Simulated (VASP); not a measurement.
Crystal: MgS.

```
Mg S
1.0
     0.00000    2.61486    2.61486
     2.61486    0.00000    2.61486
     2.61486    2.61486    0.00000
Mg S
1 1
Direct
  0.00000 0.00000 0.00000
  0.50000 0.50000 0.50000
```

```yaml
Program: VASP 6.6.1
Task: relaxation of cell and atoms
Functional: LDA
Potentials_or_basis: VASP PAW LDA potentials, release 64 (Mg, S)
Cutoff: 600 eV
k_mesh: 8 × 8 × 8
Occupations: gaussian, width 0.02 eV
Spin: no spin polarisation
```

At the start: pressure -4.8 GPa; volume 17.88 Å³/atom.

Q: How do energy, volume and symmetry change on relaxing?

A: Over 3 steps the energy falls by 17.9 meV/atom and the volume is 16.75 Å³/atom (-6.3 %); space group Fm-3m (No. 225, to 0.1 Å) before and after.

Step by step:
```csv
step,energy change (eV),largest force (eV/Å),pressure (GPa),volume (Å³)
1,0.0000,0.0000,-4.83,35.76
2,-0.0340,0.0000,1.25,33.04
3,-0.0358,0.0000,0.01,33.51
```

Final structure:
```cif
data_structure
_symmetry_space_group_name_H-M 'P 1'
_symmetry_Int_Tables_number 1
_cell_length_a 3.6188
_cell_length_b 3.6188
_cell_length_c 3.6188
_cell_angle_alpha 60.000
_cell_angle_beta 60.000
_cell_angle_gamma 60.000
_cell_volume 33.51
loop_
_atom_site_label
_atom_site_type_symbol
_atom_site_fract_x
_atom_site_fract_y
_atom_site_fract_z
_atom_site_occupancy
Mg1 Mg 0.00000 0.00000 0.00000 1
S1 S 0.50000 0.50000 0.50000 1
```

The LDA cell relaxation behind this (2 atoms in its input) needed 22 s of wall time on one MPI rank of AMD EPYC (Zen 3). The command was `mpirun -np 1 vasp_std > vasp.out`. The host was shared, so the time is rough.
